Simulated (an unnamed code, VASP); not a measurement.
Zr2TaGe2 in VASP and in the unnamed code

```
CELL_PARAMETERS angstrom
4.07299 0.00000 0.00000
-2.03650 3.52732 0.00000
0.00000 0.00000 7.15906
ATOMIC_POSITIONS crystal
Zr 0.33333 0.66667 0.64665
Zr 0.66667 0.33333 0.35335
Ta 0.00000 0.00000 0.00000
Ge 0.33333 0.66667 0.18387
Ge 0.66667 0.33333 0.81613
```

Change from the starting cell: species swapped into the CaZn2Sb2 type (P-3m1, No. 164).

Alike in both runs: functional PBE; k mesh 6 × 6 × 4; occupations gaussian, width 0.1 eV; no spin polarisation.

The unnamed code relaxed the structure, and its values are those at the end. VASP's run is a single point on that final structure, the one shown.

```csv
,VASP,unnamed code
version,VASP 6.6.1,unnamed code
potentials or method,"VASP PAW PBE potentials, release 64 (Zr_sv, Ta_pv, Ge_d)","scalar-relativistic, plane waves, PAW"
plane-wave cutoff (eV),620,420
valence electrons in the cell,63,65
```

```tsv
	VASP	unnamed code	unnamed code less VASP
gap on the k mesh at the Fermi level (eV)	none	none	-
pressure (GPa)	-0.1	-0.3	-0.11
rms of the force components (eV/Å)	0.006	0.003	-0.0031
```

A gap of «none» marks a metal or a gap that the smearing closes. VASP's potentials hold 63 valence electrons a cell and the unnamed code's 65, so a difference there can come from the potentials and not from the codes.

Spin-orbit coupling is off throughout.

Time and hardware:

- unnamed code: 53 s of wall time on 1 thread of an AMD EPYC (Zen 3), started by `dft run input.yaml --threads 1 --pin off --max-ram 2560MiB --backend cpu --events-out ev --progress --plain --runs-dir out`.

Each time is that of a single run on a host shared with other jobs, which can slow it. The unnamed code's time covers its whole relaxation, of 7 steps. The unnamed code was a development build.
